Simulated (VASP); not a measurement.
# Mn (P6_3/mmc) in VASP: further runs

The runs below take Mn through single point, with PBE, PBE-based screened hybrid with 25 % exact exchange, PBEsol-based screened hybrid with 25 % exact exchange.

Everything below comes from runs of VASP 6.6.1. Logs are shortened: lines on timing, memory, paths and dates and some standing lists are left out, and cuts for length are marked.

## Step 1: The cell of the first run

It takes space group P6_3/mmc (No. 194, hexagonal). Conventional cell: a = 2.484 Å, b = 2.484 Å, c = 4.026 Å, α = 90.00°, β = 90.00°, γ = 120.00°. Within 3.3 Å of Mn (site symmetry -6m2) lie 12 Mn at 2.47 to 2.48 Å.

This isn't the form of Mn at room conditions, which is a 58-atom cubic cell.

## Step 2: Single point, PBE, collinear spin, ferromagnetic start

Contents of INCAR:

```
SYSTEM = Mn
ALGO     = Normal         ! electronic algorithm
EDIFF    = 1E-6           ! SCF threshold, eV
ENCUT    = 680            ! plane-wave cutoff, eV
GGA      = PE             ! functional
GGA_COMPAT= .False.      
ISIF     = 2              ! what is computed and relaxed
ISMEAR   = -1             ! smearing method
ISPIN    = 2              ! spin polarisation
LASPH    = .True.         ! aspherical terms in the spheres
LCHARG   = .False.        ! write CHGCAR
LMAXMIX  = 4              ! l up to which the mixer works
LORBIT   = 11             ! projections on sites
LREAL    = .False.        ! projectors in reciprocal space
LWAVE    = .False.        ! write WAVECAR
MAGMOM   = 4 4            ! initial moments
NBANDS   = 26             ! bands
NELM     = 200            ! most SCF steps
NUPDOWN  = 8.0            ! fixed moment
PREC     = Accurate       ! precision mode
SIGMA    = 0.05           ! smearing width, eV
```

Contents of KPOINTS:

```
k-points
0
Gamma
  10 10 6
  0 0 0
```

Contents of POSCAR:

```
Mn
1.0
    2.4836457705      0.0000000000      0.0000000000
   -1.2418228853      2.1509003313      0.0000000000
    0.0000000000      0.0000000000      4.0261950000
Mn
2
Direct
    0.3333333333      0.6666666667      0.2500000000
    0.6666666667      0.3333333333      0.7500000000
```

Potentials or basis: VASP PAW PBE potentials, release 64 (Mn_sv).

The run is started by

```bash
$ cat potpaw_PBE.64/Mn_sv/POTCAR > POTCAR
$ mpirun -np 1 vasp_std > vasp.out
```

OUTCAR:

```text
SYSTEM = Mn
   EDIFF = 1E-6
   ENCUT = 680
   GGA = PE
   ISIF = 2
   ISMEAR = -1
   ISPIN = 2
   LASPH = .True.
   LORBIT = 11
   LREAL = .False.
   NELM = 200
   NUPDOWN = 8.0
   PREC = Accurate

 ion  position               nearest neighbor table
   1  0.333  0.667  0.250-   2 2.47   2 2.47   2 2.47   2 2.47   2 2.47   2 2.47
   2  0.667  0.333  0.750-   1 2.47   1 2.47   1 2.47   1 2.47   1 2.47   1 2.47

  LATTYP: Found a hexagonal cell.
 ALAT       =     2.4836457705
 C/A-ratio  =     1.6210826229

  Lattice vectors:

 A1 = (   2.4836457705,   0.0000000000,   0.0000000000)
 A2 = (  -1.2418228853,   2.1509003313,   0.0000000000)
 A3 = (   0.0000000000,   0.0000000000,   4.0261950000)

Analysis of symmetry for initial positions (statically):
=====================================================================
 Subroutine PRICEL returns:
 Original cell was already a primitive cell.

 Routine SETGRP: Setting up the symmetry group for a
 hexagonal supercell.

 Subroutine GETGRP returns: Found 24 space group operations
 (whereof 12 operations were pure point group operations)
 out of a pool of 24 trial point group operations.

The static configuration has the point symmetry D_3d.
 The point group associated with its full space group is D_6h.

Analysis of symmetry for dynamics (positions and initial velocities):
=====================================================================
 Subroutine PRICEL returns:
 Original cell was already a primitive cell.

 Routine SETGRP: Setting up the symmetry group for a
 hexagonal supercell.

 Subroutine GETGRP returns: Found 24 space group operations
 (whereof 12 operations were pure point group operations)
 out of a pool of 24 trial point group operations.

The dynamic configuration has the point symmetry D_3d.
 The point group associated with its full space group is D_6h.

Analysis of structural, dynamic, and magnetic symmetry:
=====================================================================
 Subroutine PRICEL returns:
 Original cell was already a primitive cell.

 Routine SETGRP: Setting up the symmetry group for a
 hexagonal supercell.

 Subroutine GETGRP returns: Found 24 space group operations
 (whereof 12 operations were pure point group operations)
 out of a pool of 24 trial point group operations.

The overall configuration has the point symmetry D_3d.
 The point group associated with its full space group is D_6h.

 Subroutine INISYM returns: Found 24 space group operations
 (whereof 12 operations are pure point group operations),
 and found     1 'primitive' translations

----------------------------------------------------------------------------------------

                                     Primitive cell

[... 111 lines left out ...]
  volume/ion in A,a.u.               =      10.75        72.57
  Fermi-wavevector in a.u.,A,eV,Ry     =   1.829140  3.456574 45.521746  3.345754
  Thomas-Fermi vector in A             =   2.883881
   LORBIT       =     11    0 simple, 1 ext, 2 COOP (PROOUT), +10 PAW based schemes
   GGA     = PE    functional components
   LHFCALC =     F    Hartree Fock is set to
   AEXX    =    0.0000 exact exchange contribution
   IVDW    =     0    specifies the selected vdW correction
   LEPSILON=     F    determine dielectric tensor
   LRPA    =     F    only Hartree local field effects (RPA)
 spin polarized calculation
  energy-cutoff  :      680.00
  volume of cell :       21.51
 maximum number of plane-waves:       876
 NGX is ok and might be reduce to    24

 number of electron      29.9999998 magnetization       7.9999999

 Free energy of the ion-electron system (eV)
  ---------------------------------------------------
  ext. energy  EPLUGINS =         0.00000000
  ---------------------------------------------------
  free energy    TOTEN  =       -14.42114875 eV

  energy without entropy =      -14.40601631  energy(sigma->0) =      -14.41358253

 E-fermi :  13.6386     XC(G=0): -13.9275

 val. band max:       16.7816763729   @ k =   0.3000   0.2000   0.0000
 cond. band min:      13.6653624988   @ k =   0.3000   0.3000   0.5000
 fundamental gap:     -3.1163138742
 Fermi energy:        16.8081461543

 spin component 1

 k-point     1 :       0.0000    0.0000    0.0000
  band No.  band energies     occupation
      1     -65.7805      1.00000
      2     -65.6163      1.00000
      3     -34.8871      1.00000
      4     -34.2170      1.00000
      5     -34.2170      1.00000
      6     -34.1099      1.00000
[... 685 lines left out ...]
     25      31.5343      0.00000
     26      33.3364      0.00000

 [... further k-points ...]

 spin component 2

 k-point     1 :       0.0000    0.0000    0.0000
  band No.  band energies     occupation
      1     -61.8333      1.00000
      2     -61.6548      1.00000
      3     -31.0658      1.00000
      4     -30.3198      1.00000
      5     -30.3198      1.00000
      6     -30.2051      1.00000
[... 685 lines left out ...]
     25      33.5595      0.00000
     26      35.2564      0.00000

 [... further k-points ...]
[... 5 lines left out ...]
  --------------------------------------------------------------------------------------
  -------------------------------------------------------------------------------------
  Total       13.6904695     13.6904695     13.5986369     -0.0000000     -0.0000000      0.0000000
  in kB     1019.8215363   1019.8215364   1012.9808009     -0.0000000     -0.0000000      0.0000000
  external PRESSURE =    1017.5412912 kB  Pullay stress =       0.0000000 kB

 VOLUME and BASIS-vectors are now :
 -----------------------------------------------------------------------------
  energy-cutoff  :      680.00
  volume of cell :       21.51
      direct lattice vectors                 reciprocal lattice vectors
     2.483645770  0.000000000  0.000000000     0.402633907  0.232460795  0.000000000
    -1.241822885  2.150900331  0.000000000     0.000000000  0.464921589  0.000000000
     0.000000000  0.000000000  4.026195000     0.000000000  0.000000000  0.248373464

 POSITION                                       TOTAL-FORCE (eV/Angst)
 -----------------------------------------------------------------------------------
     -0.00000      1.43393      1.00655         0.000000     -0.000000      0.000000
      1.24182      0.71697      3.01965        -0.000000      0.000000      0.000000
 -----------------------------------------------------------------------------------
    total drift:                               -0.000000      0.000000     -0.000000

  FREE ENERGIE OF THE ION-ELECTRON SYSTEM (eV)
  ---------------------------------------------------
  free  energy   TOTEN  =       -14.4211487525 eV

  energy  without entropy=      -14.4060163136  energy(sigma->0) =      -14.41358253

 total charge

# of ion       s       p       d       tot
------------------------------------------
    1        2.270   6.084   4.788  13.142
    2        2.270   6.084   4.788  13.142
--------------------------------------------------
tot          4.539  12.169   9.576  26.284

 magnetization (x)

# of ion       s       p       d       tot
------------------------------------------
    1        0.015   0.060   3.465   3.540
    2        0.015   0.060   3.465   3.540
--------------------------------------------------
tot          0.030   0.119   6.931   7.080
```

OSZICAR:

```text
N       E                     dE             d eps       ncg     rms          rms(c)
DAV:   1     0.679893454159E+03    0.67989E+03   -0.19520E+04  6088   0.387E+03
DAV:   2     0.425322600715E+02   -0.63736E+03   -0.61835E+03  5848   0.733E+02
DAV:   3    -0.882545777816E+01   -0.51358E+02   -0.50426E+02  7500   0.255E+02
DAV:   4    -0.144627011527E+02   -0.56372E+01   -0.54435E+01 10670   0.601E+01
DAV:   5    -0.147107774482E+02   -0.24808E+00   -0.24780E+00  7802   0.126E+01    0.201E+01
DAV:   6    -0.142021158078E+02    0.50866E+00   -0.25314E+00  7748   0.331E+01    0.977E+00
DAV:   7    -0.143028105839E+02   -0.10069E+00   -0.49455E-01 10180   0.108E+01    0.715E+00
DAV:   8    -0.144134731751E+02   -0.11066E+00   -0.69999E-02  9218   0.432E+00    0.295E+00
DAV:   9    -0.144182123138E+02   -0.47391E-02   -0.17055E-02 10938   0.138E+00    0.484E-01
DAV:  10    -0.144210814203E+02   -0.28691E-02   -0.10045E-03  8208   0.507E-01    0.209E-01
DAV:  11    -0.144211267179E+02   -0.45298E-04   -0.15076E-04  9262   0.171E-01    0.946E-02
DAV:  12    -0.144211513016E+02   -0.24584E-04   -0.42934E-05  8496   0.109E-01    0.295E-02
DAV:  13    -0.144211480370E+02    0.32646E-05   -0.26850E-06  7590   0.213E-02    0.512E-03
DAV:  14    -0.144211487525E+02   -0.71546E-06   -0.47219E-07  4036   0.799E-03
   1 F= -.14421149E+02 E0= -.14413583E+02  d E =-.151324E-01  mag=     8.0000
```

stdout:

```text
POSCAR found type information on POSCAR Mn
 POSCAR found :  1 types and       2 ions
 scaLAPACK will be used
 LDA part: xc-table for (Slater+PW92), standard interpolation
 POSCAR, INCAR and KPOINTS ok, starting setup
 FFT: planning ... GRIDC
 FFT: planning ... GRID_SOFT
 FFT: planning ... GRID
 WAVECAR not read
 entering main loop
```

Run time: 86 s. Hardware: 1 thread of Intel Xeon Platinum 8259CL at 2.50GHz (Skylake/Cascade Lake), shared host; peak memory 0.2 GiB.

Results:

```yaml
Free_energy: -14.4211 eV
Pressure: 101.8 GPa
Net_moment: 8.00 μB per cell
Site_moments: Mn +3.54 μB
Valence_electrons_inside_the_program's_atomic_spheres: Mn 13.14
```

Caveat: the cell stands under pressure; the total moment is fixed, so each spin has its own Fermi level and the state may be an excited one.

## Step 3: Single point, PBE-based screened hybrid with 25 % exact exchange, collinear spin, ferromagnetic start

POSCAR is that of step 2.

Contents of INCAR.step1:

```
SYSTEM = Mn
ALGO = Normal ; EDIFF = 1E-5
ENCUT = 520 ; GGA = PE
ISIF = 2 ; ISMEAR = -1
ISPIN = 2 ; KPAR = 2
LASPH = .TRUE. ; LCHARG = .FALSE.
LMAXMIX = 4 ; LORBIT = 11
LREAL = .FALSE. ; LWAVE = .TRUE.
MAGMOM = 4 4 ; NBANDS = 24
NELM = 150 ; PREC = Accurate
SIGMA = 0.05
```

Contents of INCAR.step2:

```
SYSTEM = Mn
AEXX = 0.25 ; ALGO = Normal
EDIFF = 1E-7 ; ENCUT = 520
GGA = PE ; HFSCREEN = 0.3
ISIF = 2 ; ISMEAR = -1
ISPIN = 2 ; ISTART = 1
KPAR = 2 ; LASPH = .TRUE.
LCHARG = .FALSE. ; LHFCALC = .TRUE.
LMAXMIX = 4 ; LORBIT = 11
LREAL = .FALSE. ; LWAVE = .FALSE.
MAGMOM = 4 4 ; NBANDS = 24
NELM = 150 ; PREC = Accurate
PRECFOCK = Normal ; SIGMA = 0.05
```

Contents of KPOINTS:

```
k-points
0
G
  6 6 4
  0 0 0
```

Potentials or basis: VASP PAW PBE potentials, release 64 (Mn_pv).

The run is started by

```bash
$ cat potpaw_PBE.64/Mn_pv/POTCAR > POTCAR
$ cp INCAR.step1 INCAR
$ mpirun -np 2 vasp_std > vasp.out
$ cp INCAR.step2 INCAR
$ mpirun -np 2 vasp_std > vasp.out
```

Run time: 50 min. Hardware: 2 MPI ranks of AMD EPYC 7R13 (Zen 3), shared host; peak memory 0.23 GiB.

It converged, with:

```
Free energy                                           : -20.6960 eV
Pressure                                              : -16.4 GPa
Band gap on the k mesh                                : zero (filled and empty bands overlap)
Net moment                                            : 0.00 μB per cell
Valence electrons inside the program's atomic spheres : Mn 11.99
```

Stress tensor (GPa, compression positive):
```
-18.92   0.00   0.00
  0.00 -18.92   0.00
  0.00   0.00 -11.30
```

Levels at points of the mesh, in eV from the Fermi level:
Spin up:
| k point | band 9 | band 10 | band 11 | band 12 | band 13 | band 14 | band 15 | band 16 | band 17 | band 18 |
| --- | --- | --- | --- | --- | --- | --- | --- | --- | --- | --- |
| (0.00, 0.00, 0.00) | -1.40 | -1.21 | -1.21 | -0.69 | -0.69 | 0.19 | 0.19 | 0.72 | 2.12 | 2.12 |
| (0.50, 0.00, 0.00) | -4.22 | -1.57 | -1.33 | -1.05 | -0.69 | 2.23 | 2.45 | 2.54 | 4.07 | 6.41 |
| (0.00, 0.00, 0.50) | -1.99 | -1.99 | -1.32 | -1.32 | -1.32 | -1.32 | 1.60 | 1.60 | 1.60 | 1.60 |
| (0.50, 0.00, 0.50) | -3.19 | -3.19 | 0.38 | 0.38 | 0.92 | 0.92 | 2.37 | 2.37 | 3.64 | 3.64 |
Spin down:
| k point | band 10 | band 11 | band 12 | band 13 | band 14 | band 15 | band 16 | band 17 |
| --- | --- | --- | --- | --- | --- | --- | --- | --- |
| (0.00, 0.00, 0.00) | -1.21 | -1.21 | -0.69 | -0.69 | 0.19 | 0.19 | 0.72 | 2.12 |
| (0.50, 0.00, 0.00) | -1.57 | -1.32 | -1.05 | -0.69 | 2.23 | 2.45 | 2.54 | 4.07 |
| (0.00, 0.00, 0.50) | -1.99 | -1.32 | -1.32 | -1.32 | -1.32 | 1.61 | 1.61 | 1.61 |
| (0.50, 0.00, 0.50) | -3.19 | 0.39 | 0.39 | 0.92 | 0.92 | 2.37 | 2.37 | 3.64 |

Caveat: the k points lie up to 0.49 Å⁻¹ apart, too coarse for converged energies and pressures of a metal; the moments typed at the start vanished in this run; the PAW data sets were made with another functional, which shifts forces and pressure a little.

## Step 4: Single point, PBEsol-based screened hybrid with 25 % exact exchange, collinear spin, ferromagnetic start

POSCAR is that of step 3.

Contents of INCAR.step1:

```
SYSTEM = Mn
PREC = Accurate
ENCUT = 520
EDIFF = 1E-5
ISMEAR = -1
SIGMA = 0.05
LREAL = .FALSE.
LASPH = .TRUE.
NELM = 150
ALGO = Normal
ISIF = 2
LWAVE = .TRUE.
LCHARG = .FALSE.
ISPIN = 2
MAGMOM = 4 4
LORBIT = 11
LMAXMIX = 4
GGA = PE
NBANDS = 24
KPAR = 2
```

Contents of INCAR.step2:

```
SYSTEM = Mn
PREC = Accurate
ENCUT = 520
EDIFF = 1E-6
ISMEAR = -1
SIGMA = 0.05
LREAL = .FALSE.
LASPH = .TRUE.
NELM = 150
ALGO = Normal
ISIF = 2
LWAVE = .FALSE.
LCHARG = .FALSE.
ISPIN = 2
MAGMOM = 4 4
LORBIT = 11
LMAXMIX = 4
GGA = PS
LHFCALC = .TRUE.
AEXX = 0.25
HFSCREEN = 0.207
PRECFOCK = Normal
ISTART = 1
NBANDS = 24
KPAR = 2
```

Contents of KPOINTS:

```
regular mesh
0
G
  6 6 4
  0 0 0
```

The run is started by

```bash
$ cat potpaw_PBE.64/Mn_pv/POTCAR > POTCAR
$ cp INCAR.step1 INCAR
$ mpirun -np 2 vasp_std > vasp.out
$ cp INCAR.step2 INCAR
$ mpirun -np 2 vasp_std > vasp.out
```

Run time: 51 min. Hardware: 2 MPI ranks of AMD EPYC 7R13 (Zen 3), shared host; peak memory 0.23 GiB.

It converged, with:

- Free energy: -22.5232 eV
- Pressure: -24.8 GPa
- Band gap on the k mesh: zero (filled and empty bands overlap)
- Net moment: 0.00 μB per cell
- Valence electrons inside the program's atomic spheres: Mn 11.99

Stress tensor (GPa, compression positive):
```
-27.04   0.00   0.00
  0.00 -27.04   0.00
  0.00   0.00 -20.22
```

Levels at points of the mesh, in eV from the Fermi level:
Spin up:
```csv
k point,band 9,band 10,band 11,band 12,band 13,band 14,band 15,band 16,band 17,band 18
"(0.00, 0.00, 0.00)",-1.51,-1.32,-1.32,-0.81,-0.81,0.19,0.19,0.72,2.22,2.22
"(0.50, 0.00, 0.00)",-4.39,-1.64,-1.48,-1.15,-0.78,2.37,2.60,2.68,4.22,6.56
"(0.00, 0.00, 0.50)",-2.10,-2.10,-1.47,-1.47,-1.47,-1.47,1.73,1.73,1.73,1.73
"(0.50, 0.00, 0.50)",-3.34,-3.34,0.43,0.43,0.95,0.95,2.51,2.51,3.77,3.77
```
Spin down:
```csv
k point,band 10,band 11,band 12,band 13,band 14,band 15,band 16,band 17
"(0.00, 0.00, 0.00)",-1.32,-1.32,-0.81,-0.81,0.20,0.20,0.72,2.23
"(0.50, 0.00, 0.00)",-1.64,-1.48,-1.15,-0.78,2.38,2.60,2.68,4.22
"(0.00, 0.00, 0.50)",-2.10,-1.47,-1.47,-1.47,-1.47,1.73,1.73,1.73
"(0.50, 0.00, 0.50)",-3.34,0.43,0.43,0.95,0.95,2.51,2.51,3.77
```

Caveat: the k points lie up to 0.49 Å⁻¹ apart, too coarse for converged energies and pressures of a metal; the moments typed at the start vanished in this run; the PAW data sets were made with another functional, which shifts forces and pressure a little.

## Step 5: Single point, PBE, collinear spin, ferromagnetic start

Contents of INCAR:

```
SYSTEM = Mn
PREC     = Accurate       ! precision mode
ENCUT    = 680            ! plane-wave cutoff, eV
EDIFF    = 1E-6           ! SCF threshold, eV
ISMEAR   = -1             ! smearing method
SIGMA    = 0.05           ! smearing width, eV
LREAL    = .False.        ! projectors in reciprocal space
LASPH    = .True.         ! aspherical terms in the spheres
NELM     = 200            ! most SCF steps
ALGO     = Normal         ! electronic algorithm
ISIF     = 2              ! what is computed and relaxed
LWAVE    = .False.        ! write WAVECAR
LCHARG   = .False.        ! write CHGCAR
ISPIN    = 2              ! spin polarisation
MAGMOM   = 1 1            ! initial moments
LORBIT   = 11             ! projections on sites
NUPDOWN  = 2.0            ! fixed moment
LMAXMIX  = 4              ! l up to which the mixer works
GGA      = PE             ! functional
NBANDS   = 26             ! bands
GGA_COMPAT= .False.
```

Contents of KPOINTS:

```
Automatic mesh
0
Gamma
  10 10 6
  0 0 0
```

POSCAR is that of step 4.

Potentials or basis: VASP PAW PBE potentials, release 64 (Mn_sv).

The run is started by

```bash
$ cat potpaw_PBE.64/Mn_sv/POTCAR > POTCAR
$ mpirun -np 1 vasp_std > vasp.out
```

It took 58 s on 1 thread of AMD EPYC 9R45 (Zen 5), shared host; peak memory 0.18 GiB.

The run converged. Its results:

```
Free energy                                           : -17.8639 eV
Pressure                                              : 4.7 GPa
Net moment                                            : 2.00 μB per cell
Site moments                                          : Mn +0.92 μB
Valence electrons inside the program's atomic spheres : Mn 13.04
```

Stress tensor (GPa, compression positive):
```
3.70 0.00 0.00
0.00 3.70 0.00
0.00 0.00 6.66
```

Caveat: the cell stands under pressure; the total moment is fixed, so each spin has its own Fermi level and the state may be an excited one.

The gap in the log of VASP goes by the Fermi energy; the results here count the filled bands.